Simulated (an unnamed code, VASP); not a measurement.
One calculation of Cr, two programs

```
CELL_PARAMETERS angstrom
-1.39425 1.39425 1.39425
1.39425 -1.39425 1.39425
1.39425 1.39425 -1.39425
ATOMIC_POSITIONS crystal
Cr 0.00000 0.00000 0.00000
```

Alike in both runs: task single point; functional LDA; k mesh 16 × 16 × 16; occupations gaussian, width 0.03 eV; no spin polarisation.

|  | VASP | unnamed code |
| --- | --- | --- |
| version | VASP 6.6.1 | unnamed code |
| potentials or method | VASP PAW LDA potentials, release 64 (Cr_pv), cutoff 500 eV | plane waves (420 eV) with PAW, scalar-relativistic |
| valence electrons in the cell | 12 | 14 |

|  | VASP | unnamed code | unnamed code less VASP |
| --- | --- | --- | --- |
| pressure (GPa) | 0.0 | 0.0 | +0.03 |

LDA's correlation is that of Perdew and Zunger in VASP and of Perdew and Wang (1992) in the unnamed code. VASP's potentials hold 12 valence electrons a cell and the unnamed code's 14, so a difference there can come from the potentials and not from the codes.

Time and hardware:

|  | VASP | unnamed code |
| --- | --- | --- |
| wall time | not given | 1.1 s |
| run on | 1 core | 2 threads |
| processor | Intel Xeon 8259CL | Arm Neoverse V1 |
| launch command | `mpirun -np 1 vasp_std > vasp.out` | `dft run input.yaml --threads 2 --pin off --max-ram 5120MiB --backend cpu --events-out ev --progress --plain --runs-dir out` |

Each run was timed once on a host shared with other jobs, which can slow it. A time includes anything else that the run computed. The unnamed code was a development build. These times show the scale of the cost.
